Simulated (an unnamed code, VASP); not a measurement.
# One calculation of Si7Ge, two programs

```
Si Ge
1.0
     5.46797    0.00000    0.00000
     0.00000    5.46797    0.00000
     0.00000    0.00000    5.46797
Si Ge
7 1
Direct
  0.25243 0.25243 0.25243
  0.00000 0.50000 0.50000
  0.50000 0.50000 0.00000
  0.50000 0.00000 0.50000
  0.74757 0.25243 0.74757
  0.74757 0.74757 0.25243
  0.25243 0.74757 0.74757
  0.00000 0.00000 0.91770
```

Alike in both runs: task single point; functional r2SCAN; k mesh 6 × 6 × 6; occupations gaussian, width 0.05 eV; no spin polarisation.

|  | VASP | unnamed code |
| --- | --- | --- |
| version | VASP 6.6.1 | unnamed code |
| potentials or method | VASP PAW PBE potentials, release 64 (Si, Ge_d) | scalar-relativistic, plane waves, PAW |
| plane-wave cutoff (eV) | 520 | 500 |
| valence electrons in the cell | 42 | 42 |

VASP gave:

- gap on the k mesh at the Fermi level (eV): 0.19
- least direct gap on the mesh (eV): 0.39
- pressure (GPa): 1.6
- traceless stress, the component that is largest in VASP (GPa): -4.74
- rms of the force components (eV/Å): 1.392

Problem. Which values does the unnamed code return?

Solution. gap on the k mesh at the Fermi level (eV): 0.19; least direct gap on the mesh (eV): 0.38; pressure (GPa): 1.8; traceless stress, the component that is largest in VASP (GPa): -4.77; rms of the force components (eV/Å): 1.391.

VASP's potentials were made for PBE, not for r2SCAN. Atom by atom the forces differ by 0.004 eV/Å (rms over components).

Run times:

|  | VASP | unnamed code |
| --- | --- | --- |
| wall time | not given | 14 s |
| run on | 1 core | 2 threads |
| processor | Intel Xeon Platinum 8259CL (Skylake/Cascade Lake) | virtual AMD Turin (Zen 5) |
| launch command | `mpirun -np 1 vasp_std > vasp.out` | `dft run input.yaml --threads 2 --pin off --max-ram 5120MiB --backend cpu --events-out ev --progress --plain --runs-dir out` |

Each time is that of a single run on a host shared with other jobs, which can slow it. A run may also have computed things that aren't shown. The unnamed code was a development build. These times show the scale of the cost.
